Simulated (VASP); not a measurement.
# WSe2 in VASP: notebook

The runs below take WSe2 through single point, with PBEsol+D3(BJ).

Everything below comes from runs of VASP 6.6.1. Logs are shortened: lines on timing, memory, paths and dates and some standing lists are left out, and cuts for length are marked.

## Step 1: The cell of the first run

The cell holds a slab with vacuum, 3 atoms: a = 3.318 Å, b = 3.318 Å, c = 16.658 Å, α = 90.00°, β = 90.00°, γ = 120.00°.

## Step 2: Single point, PBEsol+D3(BJ)

File INCAR:

```
  ALGO = Normal
  EDIFF = 1E-6
  ENCUT = 520
  GGA = PS
  ISIF = 2
  ISMEAR = 0
  IVDW = 12
  LASPH = T
  LCHARG = F
  LREAL = F
  LWAVE = F
  NBANDS = 20
  NELM = 60
  PREC = Accurate
  SIGMA = 0.05
```

File KPOINTS:

```
k-points
0
Gamma
  12 12 2
```

File POSCAR:

```
WSe2
1.0
    3.3179375931      0.0000000000      0.0000000000
   -1.6589687966      2.8734182438      0.0000000000
    0.0000000000      0.0000000000     16.6581424200
W Se
1 2
Direct
   -0.0263718040     -0.0263718040      0.0000000000
    0.3333333333      0.6666666667      0.0997865200
    0.3333333333      0.6666666667      0.9002134800
```

Potentials or basis: VASP PAW PBE potentials, release 64 (W_sv, Se).

On the command line:

```bash
cat potpaw_PBE.64/W_sv/POTCAR potpaw_PBE.64/Se/POTCAR > POTCAR
mpirun -np 1 vasp_std > vasp.out
```

OUTCAR:

```text
EDIFF = 1E-6
   ENCUT = 520
   GGA = PS
   ISIF = 2
   ISMEAR = 0
   IVDW = 12
   LASPH = T
   LREAL = F
   NELM = 60
   PREC = Accurate
 IVDW          = 12

 ion  position               nearest neighbor table
   1  0.974  0.974  0.000-   2 2.48   3 2.48   2 2.54   3 2.54   2 2.59   3 2.59
   2  0.333  0.667  0.100-   1 2.48   1 2.54   1 2.59
   3  0.333  0.667  0.900-   1 2.48   1 2.54   1 2.59

  LATTYP: Found a hexagonal cell.
 ALAT       =     3.3179375931
 C/A-ratio  =     5.0206316281

  Lattice vectors:

 A1 = (   3.3179375931,   0.0000000000,   0.0000000000)
 A2 = (  -1.6589687966,   2.8734182438,   0.0000000000)
 A3 = (   0.0000000000,   0.0000000000,  16.6581424200)

Analysis of symmetry for initial positions (statically):
=====================================================================
 Subroutine PRICEL returns:
 Original cell was already a primitive cell.

 Routine SETGRP: Setting up the symmetry group for a
 hexagonal supercell.

 Subroutine GETGRP returns: Found  2 space group operations
 (whereof  2 operations were pure point group operations)
 out of a pool of 24 trial point group operations.

The static configuration has the point symmetry C_1h.

Analysis of symmetry for dynamics (positions and initial velocities):
=====================================================================
 Subroutine PRICEL returns:
 Original cell was already a primitive cell.

 Routine SETGRP: Setting up the symmetry group for a
 hexagonal supercell.

 Subroutine GETGRP returns: Found  2 space group operations
 (whereof  2 operations were pure point group operations)
 out of a pool of 24 trial point group operations.

The dynamic configuration has the point symmetry C_1h.

 Subroutine INISYM returns: Found  2 space group operations
 (whereof  2 operations are pure point group operations),
 and found     1 'primitive' translations

----------------------------------------------------------------------------------------

                                     Primitive cell

  volume of cell :     158.8158

  direct lattice vectors                    reciprocal lattice vectors
     3.317937593  0.000000000  0.000000000     0.301392046  0.174008779  0.000000000
    -1.658968797  2.873418244  0.000000000     0.000000000  0.348017558  0.000000000
     0.000000000  0.000000000 16.658142420     0.000000000  0.000000000  0.060030703

  length of vectors
     3.317937593  3.317937593 16.658142420     0.348017558  0.348017558  0.060030703

  position of ions in fractional coordinates (direct lattice)
     0.973628196  0.973628196  0.000000000
     0.333333333  0.666666667  0.099786520
     0.333333333  0.666666667  0.900213480

  ion indices of the primitive-cell ions
   primitive index   ion index
                 1           1
                 2           2
                 3           3

----------------------------------------------------------------------------------------

 KPOINTS: k-points

Automatic generation of k-mesh.
 Grid dimensions read from file:
 generate k-points for:   12   12    2

 Generating k-lattice:

  Cartesian coordinates                     Fractional coordinates (reciprocal lattice)
     0.025116004  0.014500732  0.000000000     0.083333333  0.000000000  0.000000000
     0.000000000  0.029001463  0.000000000     0.000000000  0.083333333  0.000000000
     0.000000000  0.000000000  0.030015351     0.000000000  0.000000000  0.500000000

  Length of vectors
     0.029001463  0.029001463  0.030015351

  Shift w.r.t. Gamma in fractional coordinates (k-lattice)
     0.000000000  0.000000000  0.000000000

 Subroutine IBZKPT returns following result:
 ===========================================

 Found    148 irreducible k-points:

 Following reciprocal coordinates:
            Coordinates               Weight
  0.000000  0.000000  0.000000      1.000000
  0.083333  0.000000  0.000000      2.000000
  0.000000  0.083333  0.000000      2.000000
 -0.083333  0.083333  0.000000      2.000000
  0.166667  0.000000  0.000000      2.000000
  0.000000  0.166667  0.000000      2.000000
[... 16 lines left out ...]
  0.166667  0.083333  0.000000      2.000000
 -0.083333  0.250000  0.000000      2.000000
 [... further k-points ...]
   k-points           NKPTS =    148   k-points in BZ     NKDIM =    148   number of bands    NBANDS=     20
   number of dos      NEDOS =    301   number of ions     NIONS =      3
   total plane-waves  NPLWV =  98784
   dimension x,y,z NGX =    28 NGY =   28 NGZ =  126
   dimension x,y,z NGXF=    56 NGYF=   56 NGZF=  252
   ions per type =               1   2
   NGX,Y,Z   is equivalent  to a cutoff of  14.03, 14.03, 12.57 a.u.
   NGXF,Y,Z  is equivalent  to a cutoff of  28.06, 28.06, 25.15 a.u.
 SYSTEM =  unknown system
   PREC   = accura    normal or accurate (medium, high low for compatibility)
   ISTART =      0    job   : 0-new  1-cont  2-samecut
   ICHARG =      2    charge: 1-file 2-atom 10-const
   ISPIN  =      1    spin polarized calculation?
   LNONCOLLINEAR =      F non collinear calculations
   LSORBIT =      F    spin-orbit coupling
   LASPH  =      T    aspherical Exc in radial PAW
   ENCUT  =  520.0 eV  38.22 Ry    6.18 a.u.   6.17  6.17 30.97*2*pi/ulx,y,z
   NELM   =     60;   NELMIN=  2; NELMDL= -5     # of ELM steps
   EDIFF  = 0.1E-05   stopping-criterion for ELM
   LREAL  =      F    real-space projection
   EDIFFG = 0.1E-04   stopping-criterion for IOM
   NSW    =      0    number of steps for IOM
   IBRION =     -1    ionic relax: 0-MD 1-quasi-New 2-CG
   NFREE  =      0    steps in history (QN), initial steepest desc. (CG)
   ISIF   =      2    stress and relaxation
   ISYM   =      2    0-nonsym 1-usesym 2-fastsym
   POTIM  = 0.5000    time-step for ionic-motion
   TEBEG  =    0.0;   TEEND  =   0.0 temperature during run
   PSTRESS=    0.0 pullay stress
   NELECT =      26.0000    total number of electrons
   NUPDOWN=      -1.0000    fix difference up-down
   EMIN   =  10.00;   EMAX   =-10.00  energy-range for DOS
   EFERMI =   0.00;   METHOD = LEGACY
   ISMEAR =     0;   SIGMA  =   0.05  broadening in eV -4-tet -1-fermi 0-gaus
   EFERMI_NEDOS =   21; number of points for ismear=-14 and -15
   IALGO  =     38    algorithm
   IMIX   =      4    mixing-type and parameters
     AMIX     =   0.40;   BMIX     =  1.00
     AMIX_MAG =   1.60;   BMIX_MAG =  1.00
  volume/ion in A,a.u.               =      52.94       357.25
  Fermi-wavevector in a.u.,A,eV,Ry     =   0.895574  1.692389 10.912587  0.802053
  Thomas-Fermi vector in A             =   2.017923
   LORBIT       =      0    0 simple, 1 ext, 2 COOP (PROOUT), +10 PAW based schemes
   GGA     = PS    functional components
   LHFCALC =     F    Hartree Fock is set to
   AEXX    =    0.0000 exact exchange contribution
   IVDW    =    12    specifies the selected vdW correction
   LEPSILON=     F    determine dielectric tensor
   LRPA    =     F    only Hartree local field effects (RPA)
 non-spin polarized calculation
 Gauss-broadening in eV      SIGMA  =   0.05
  energy-cutoff  :      520.00
  volume of cell :      158.82
 maximum number of plane-waves:      4302
 NGX is ok and might be reduce to    28

 number of electron      25.9999998 magnetization

 Free energy of the ion-electron system (eV)
  ---------------------------------------------------
  ext. energy  EPLUGINS =         0.00000000
  ---------------------------------------------------
  free energy    TOTEN  =       -23.14880021 eV

  energy without entropy =      -23.14880021  energy(sigma->0) =      -23.14880021

 E-fermi :  -0.5329     XC(G=0):  -4.7785

 val. band max:       -0.9595307483   @ k =   0.3333   0.3333   0.0000
 cond. band min:       0.5488186741   @ k =   0.3333   0.3333   0.5000
 fundamental gap:      1.5083494224
 Fermi energy:        -0.5329285254

 k-point     1 :       0.0000    0.0000    0.0000
  band No.  band energies     occupation
      1     -74.9691      2.00000
      2     -39.2043      2.00000
      3     -39.1038      2.00000
      4     -39.0838      2.00000
      5     -15.7150      2.00000
      6     -14.4172      2.00000
[... 12 lines left out ...]
     19       4.1027      0.00000
     20       4.2634      0.00000

 k-point     2 :       0.0833    0.0000    0.0000
  band No.  band energies     occupation
      1     -74.9684      2.00000
      2     -39.2014      2.00000
      3     -39.1180      2.00000
      4     -39.0879      2.00000
      5     -15.6108      2.00000
      6     -14.3702      2.00000
[... 12 lines left out ...]
     19       4.2458      0.00000
     20       4.5894      0.00000

 k-point     3 :       0.0000    0.0833    0.0000
  band No.  band energies     occupation
      1     -74.9685      2.00000
      2     -39.2016      2.00000
      3     -39.1083      2.00000
      4     -39.0970      2.00000
      5     -15.6152      2.00000
      6     -14.3647      2.00000
[... 12 lines left out ...]
     19       4.2373      0.00000
     20       4.6106      0.00000

 k-point     4 :      -0.0833    0.0833    0.0000
  band No.  band energies     occupation
      1     -74.9685      2.00000
      2     -39.2015      2.00000
      3     -39.1149      2.00000
      4     -39.0908      2.00000
      5     -15.6128      2.00000
      6     -14.3677      2.00000
[... 12 lines left out ...]
     19       4.2422      0.00000
     20       4.6067      0.00000

 k-point     5 :       0.1667    0.0000    0.0000
  band No.  band energies     occupation
      1     -74.9668      2.00000
      2     -39.1936      2.00000
      3     -39.1576      2.00000
      4     -39.0978      2.00000
      5     -15.3122      2.00000
      6     -14.2366      2.00000
[... 12 lines left out ...]
     19       4.6333      0.00000
     20       5.2884      0.00000

 k-point     6 :       0.0000    0.1667    0.0000
  band No.  band energies     occupation
      1     -74.9668      2.00000
      2     -39.1943      2.00000
      3     -39.1390      2.00000
      4     -39.1145      2.00000
      5     -15.3296      2.00000
      6     -14.2144      2.00000
[... 12 lines left out ...]
     19       4.6132      0.00000
     20       5.2998      0.00000

 k-point     7 :      -0.1667    0.1667    0.0000
  band No.  band energies     occupation
      1     -74.9668      2.00000
      2     -39.1939      2.00000
      3     -39.1514      2.00000
      4     -39.1032      2.00000
      5     -15.3200      2.00000
      6     -14.2264      2.00000
[... 12 lines left out ...]
     19       4.6264      0.00000
     20       5.3017      0.00000
[... 277 lines left out ...]
 k-point    20 :       0.0833    0.0833    0.0000
  band No.  band energies     occupation
      1     -74.9673      2.00000
      2     -39.1964      2.00000
      3     -39.1371      2.00000
      4     -39.1019      2.00000
      5     -15.4160      2.00000
      6     -14.2713      2.00000
[... 12 lines left out ...]
     19       4.5021      0.00000
     20       5.1470      0.00000

 k-point    21 :      -0.0833    0.1667    0.0000
  band No.  band energies     occupation
      1     -74.9673      2.00000
      2     -39.1966      2.00000
      3     -39.1279      2.00000
      4     -39.1104      2.00000
      5     -15.4215      2.00000
      6     -14.2640      2.00000
[... 12 lines left out ...]
     19       4.4906      0.00000
     20       5.1684      0.00000

 k-point    22 :      -0.1667    0.0833    0.0000
  band No.  band energies     occupation
      1     -74.9673      2.00000
      2     -39.1961      2.00000
      3     -39.1451      2.00000
      4     -39.0947      2.00000
      5     -15.4093      2.00000
      6     -14.2799      2.00000
[... 12 lines left out ...]
     19       4.5146      0.00000
     20       5.1387      0.00000

 k-point    23 :       0.1667    0.0833    0.0000
  band No.  band energies     occupation
      1     -74.9653      2.00000
      2     -39.1871      2.00000
      3     -39.1847      2.00000
      4     -39.1125      2.00000
      5     -15.0428      2.00000
      6     -14.1025      2.00000
[... 12 lines left out ...]
     19       4.9930      0.00000
     20       5.7601      0.00000

 k-point    24 :      -0.0833    0.2500    0.0000
  band No.  band energies     occupation
      1     -74.9654      2.00000
      2     -39.1880      2.00000
      3     -39.1678      2.00000
      4     -39.1272      2.00000
      5     -15.0648      2.00000
      6     -14.0741      2.00000
[... 12 lines left out ...]
     19       4.9650      0.00000
     20       5.7545      0.00000

 [... further k-points ...]

------------------------ aborting loop because EDIFF is reached ----------------------------------------

 Edisp (eV)   -0.84056

 E8    (eV) :    -0.5843

  FORCE on cell =-STRESS in cart. coord.  units (eV):
  Direction    XX          YY          ZZ          XY          YZ          ZX
  --------------------------------------------------------------------------------------
  -------------------------------------------------------------------------------------
  Total      -1.49347    -2.57922    -0.19744     0.30286     0.00000     0.00000
  in kB     -15.06653   -26.01985    -1.99181     3.05533     0.00000     0.00000
  external pressure =      -14.36 kB  Pullay stress =        0.00 kB

 VOLUME and BASIS-vectors are now :
 -----------------------------------------------------------------------------
  energy-cutoff  :      520.00
  volume of cell :      158.82
      direct lattice vectors                 reciprocal lattice vectors
     3.317937593  0.000000000  0.000000000     0.301392046  0.174008779  0.000000000
    -1.658968797  2.873418244  0.000000000     0.000000000  0.348017558  0.000000000
     0.000000000  0.000000000 16.658142420     0.000000000  0.000000000  0.060030703

 POSITION                                       TOTAL-FORCE (eV/Angst)
 -----------------------------------------------------------------------------------
      1.61522      2.79764      0.00000         0.832524      1.363033      0.000000
     -0.00000      1.91561      1.66226        -0.416262     -0.681516     -0.049599
     -0.00000      1.91561     14.99588        -0.416262     -0.681516      0.049599
 -----------------------------------------------------------------------------------
    total drift:                                0.000012      0.000023     -0.000000

  FREE ENERGIE OF THE ION-ELECTRON SYSTEM (eV)
  ---------------------------------------------------
  free  energy   TOTEN  =       -23.9893554912 eV

  energy  without entropy=      -23.9893554912  energy(sigma->0) =      -23.98935549
```

It took 21 min on 1 thread of Intel Xeon 8259CL, shared host; peak memory 0.64 GiB.

Results:

| Property | Result |
| --- | --- |
| Free energy | -23.9894 eV |
| Largest force | 1.597 eV/Å |
| Band gap on the k mesh | 1.51 eV |
| Dispersion energy per atom | -0.280 eV |

Forces in eV/Å, atoms in the order of the input:
```
W    0.833  1.363  0.000
Se  -0.416 -0.682 -0.050
Se  -0.416 -0.682  0.050
```

Caveat: the cell differs from its parent crystal (all W atoms moved +0.087 Å, as atom 1 towards its neighbour atom 1 (W) at 3.318 Å); there is no dipole correction, which matters where the two faces differ; the PAW data sets were made with another functional, which shifts forces and pressure a little; spin-orbit coupling is left out, which moves the levels of the heavy elements.

## Step 3: Single point, PBEsol+D3(BJ)

File INCAR:

```
SYSTEM = WSe2
PREC = Accurate
ENCUT = 520
EDIFF = 1E-6
ISMEAR = 0
SIGMA = 0.05
LREAL = .False.
LASPH = .True.
NELM = 80
ALGO = Normal
ISIF = 2
LWAVE = .False.
LCHARG = .False.
GGA = PS
IVDW = 12
NBANDS = 20
```

File KPOINTS:

```
regular mesh
0
Gamma
  12 12 2
  0 0 0
```

Changes to POSCAR since step 2:

```diff
@@ -8,3 +8,3 @@
 Direct
-   -0.0263718040     -0.0263718040      0.0000000000
+   -0.0188370029     -0.0188370029      0.0000000000
     0.3333333333      0.6666666667      0.0997865200
```

Potentials or basis: VASP PAW PBE potentials, release 64 (W_sv, Se).

On the command line:

```bash
cat potpaw_PBE.64/W_sv/POTCAR potpaw_PBE.64/Se/POTCAR > POTCAR
mpirun -np 1 vasp_std > vasp.out
```

Wall time 18 min (1 thread of Intel Xeon 8259CL, shared host); peak memory 0.64 GiB.

It converged, with:

| Quantity | Value |
| --- | --- |
| Free energy | -24.0236 eV |
| Largest force | 1.143 eV/Å |
| Band gap on the k mesh | 1.51 eV |
| Dispersion energy per atom | -0.280 eV |

Forces in eV/Å, atoms in the order of the input:
```
W    0.589  0.980  0.000
Se  -0.295 -0.490 -0.090
Se  -0.295 -0.490  0.090
```

Levels at points of the mesh, in eV from the valence-band top:
```tsv
k point	band 11	band 12	band 13	band 14	band 15	band 16
(0.00, 0.00, 0.00)	-1.51	-1.01	-0.27	2.62	2.98	3.23
(0.50, 0.00, 0.00)	-2.17	-1.13	-0.87	2.30	2.73	3.82
(0.00, 0.50, 0.00)	-1.96	-1.07	-0.81	2.38	2.74	3.53
(0.50, 0.50, 0.00)	-2.06	-1.20	-0.73	2.34	2.74	3.59
(0.00, 0.00, 0.50)	-1.51	-1.01	-0.27	2.62	2.98	3.23
(0.50, 0.00, 0.50)	-2.17	-1.13	-0.87	2.30	2.73	3.82
(0.00, 0.50, 0.50)	-1.96	-1.07	-0.81	2.38	2.74	3.53
(0.50, 0.50, 0.50)	-2.06	-1.20	-0.73	2.34	2.74	3.59
```

Caveat: the cell differs from its parent crystal (all W atoms moved +0.062 Å, as atom 1 towards its neighbour atom 1 (W) at 3.318 Å); there is no dipole correction, which matters where the two faces differ; the PAW data sets were made with another functional, which shifts forces and pressure a little; spin-orbit coupling is left out, which moves the levels of the heavy elements.
